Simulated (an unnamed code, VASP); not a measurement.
Two plane-wave programs on MgSe

```
CELL_PARAMETERS angstrom
0.00000 2.72550 2.72550
2.72550 0.00000 2.72550
2.72550 2.72550 0.00000
ATOMIC_POSITIONS crystal
Se 0.50000 0.50000 0.50000
Mg 0.00000 0.00000 0.00000
```

Alike in both runs: task single point; functional PBE; k mesh 8 × 8 × 8; occupations gaussian, width 0.027 eV; no spin polarisation.

|  | VASP | unnamed code |
| --- | --- | --- |
| version | VASP 6.6.1 | unnamed code |
| potentials or method | VASP PAW PBE potentials, release 64 (Se, Mg) | unnamed-code PAW |
| plane-wave cutoff (eV) | 600 | 420 |
| valence electrons in the cell | 8 | 26 |

The unnamed code gave:

```
gap on the k mesh at the Fermi level (eV) : 1.82
least direct gap on the mesh (eV)         : 2.61
pressure (GPa)                            : 2.0
```

Task: Which values does VASP return?

Result: gap on the k mesh at the Fermi level (eV): 1.80; least direct gap on the mesh (eV): 2.60; pressure (GPa): 1.9.

The functional is the same, so the differences come from potentials, cutoffs and numerics. VASP's potentials hold 8 valence electrons a cell and the unnamed code's 26, so a difference there can come from the potentials and not from the codes.

Time and hardware:

- unnamed code: 0.78 s of wall time on 2 threads of an Arm Neoverse V2, started by `dft run input.yaml --threads 2 --pin off --max-ram 5632MiB --backend cpu --events-out ev --progress --plain --runs-dir out`.

Each run was timed once on a shared host, so it is rough. A time includes anything else that the run computed. The unnamed code was a development build. These times show the scale of the cost.
